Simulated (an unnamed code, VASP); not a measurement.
## Two plane-wave programs on B9N10

```
B N
1.0
     7.53000    0.00000    0.00000
    -3.76500    6.52117    0.00000
     0.00000    0.00000   11.00000
B N
9 10
Direct
  0.00101 0.00248 0.07345
  0.99661 0.32791 0.08946
  0.99442 0.65984 0.10458
  0.32936 0.99156 0.09033
  0.33084 0.32792 0.08936
  0.33045 0.66129 0.10120
  0.66168 0.99151 0.09051
  0.66189 0.32439 0.08840
  0.66504 0.65976 0.10498
  0.21913 0.10485 0.08195
  0.21863 0.43781 0.09490
  0.21971 0.77222 0.10216
  0.55132 0.10313 0.08711
  0.55042 0.43500 0.09100
  0.55209 0.77221 0.10248
  0.88522 0.10483 0.08213
  0.88408 0.43507 0.09099
  0.88638 0.77321 0.05533
  0.86281 0.72622 0.19333
```

Alike in both runs: functional PBE; k mesh 2 × 2 × 1; occupations gaussian, width 0.02 eV; collinear spin.

The unnamed code relaxed the structure, and its values are those at the end. VASP's run is a single point on that final structure, the one shown.

|  | VASP | unnamed code |
| --- | --- | --- |
| version | VASP 6.6.1 | unnamed code |
| potentials or method | VASP PAW PBE potentials, release 64 (B, N) | scalar-relativistic, plane waves, PAW |
| plane-wave cutoff (eV) | 520 | 420 |
| valence electrons in the cell | 77 | 77 |

The unnamed code gave:

```
gap on the k mesh at the Fermi level (eV)                     : 0.38
rms of the force components (eV/Å)                            : 0.005
net moment per atom (μB)                                      : 0.05
size of the moment on the site where the two differ most (μB) : 0.38
```

Which values does VASP return?

gap on the k mesh at the Fermi level (eV): 0.39; rms of the force components (eV/Å): 0.021; net moment per atom (μB): 0.05; size of the moment on the site where the two differ most (μB): 0.46.

Site moments also hang on the region over which each program counts them. The unnamed code's warnings: xc potential rough in thin density.

The k mesh is coarse, so the values compare programs but aren't converged.

Cost of the runs:

|  | unnamed code | VASP |
| --- | --- | --- |
| wall time | 66 s | not given |
| run on | 2 threads | 1 core |
| processor | Intel Xeon Platinum 8488C (Sapphire Rapids) | virtual AMD Turin |
| launch command | `dft run input.yaml --threads 2 --pin off --max-ram 5120MiB --backend cpu --events-out ev --progress --plain --runs-dir out` | `mpirun -np 1 vasp_std > vasp.out` |

Each run was timed once on a shared host, so it is rough. The unnamed code's time covers its whole relaxation, of 9 steps. The unnamed code was a development build. These times show the scale of the cost.
